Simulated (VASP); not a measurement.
The system is CaF7.

```
Ca F
1.0
    -2.99706    2.99706    2.99706
     2.99706   -2.99706    2.99706
     2.99706    2.99706   -2.99706
Ca F
1 7
Direct
  0.00000 0.00000 0.00000
  0.00000 0.50000 0.50000
  0.50000 0.50000 0.00000
  0.50000 0.00000 0.50000
  0.00000 0.00000 0.50000
  0.00000 0.50000 0.00000
  0.50000 0.00000 0.00000
  0.50000 0.50000 0.50000
```

The cell was generated, and may not be a known phase.

| Quantity | Value |
| --- | --- |
| Program | VASP 6.6.1 |
| Task | relaxation of cell and atoms |
| Functional | PBE |
| Potentials or basis | VASP PAW PBE potentials, release 64 (Ca_sv, F) |
| Cutoff | 600 eV |
| k mesh | 4 × 4 × 4 |
| Occupations | gaussian, width 0.1 eV |
| Spin | no spin polarisation |

At the start: pressure -7.3 GPa; volume 13.46 Å³/atom.

Q: Where does the relaxation end?

A: Over 4 steps the energy falls by 66.4 meV/atom and the volume is 11.06 Å³/atom (-17.9 %); space group Im-3m (No. 229, to 0.1 Å) before and after.

Step by step:
| step | energy change (eV) | largest force (eV/Å) | pressure (GPa) | volume (Å³) |
| --- | --- | --- | --- | --- |
| 1 | 0.0000 | 0.0000 | -7.32 | 107.68 |
| 2 | -0.3646 | 0.0000 | -4.97 | 98.38 |
| 3 | -0.5279 | 0.0000 | -0.90 | 90.05 |
| 4 | -0.5315 | 0.0000 | 0.20 | 88.45 |

Final structure:
```
CELL_PARAMETERS angstrom
-2.80685 2.80685 2.80685
2.80685 -2.80685 2.80685
2.80685 2.80685 -2.80685
ATOMIC_POSITIONS crystal
Ca 0.00000 0.00000 0.00000
F 0.00000 0.50000 0.50000
F 0.50000 0.50000 0.00000
F 0.50000 0.00000 0.50000
F 0.00000 0.00000 0.50000
F 0.00000 0.50000 0.00000
F 0.50000 0.00000 0.00000
F 0.50000 0.50000 0.50000
```

Caveat: the k points lie up to 0.40 Å⁻¹ apart in the final cell, too coarse for converged energies and pressures of a metal; the volume moved by over 15 % at a fixed basis, so the end points are rough; an odd number of electrons without spin polarisation forces a metal; a magnetic or distorted state may lie lower.

Timing: the PBE cell relaxation behind this (8 atoms in its input) took 4.7 min of wall time on one MPI rank of Intel Xeon (Emerald Rapids). Command: `mpirun -np 1 vasp_std > vasp.out`. The host was shared, so the time is rough.
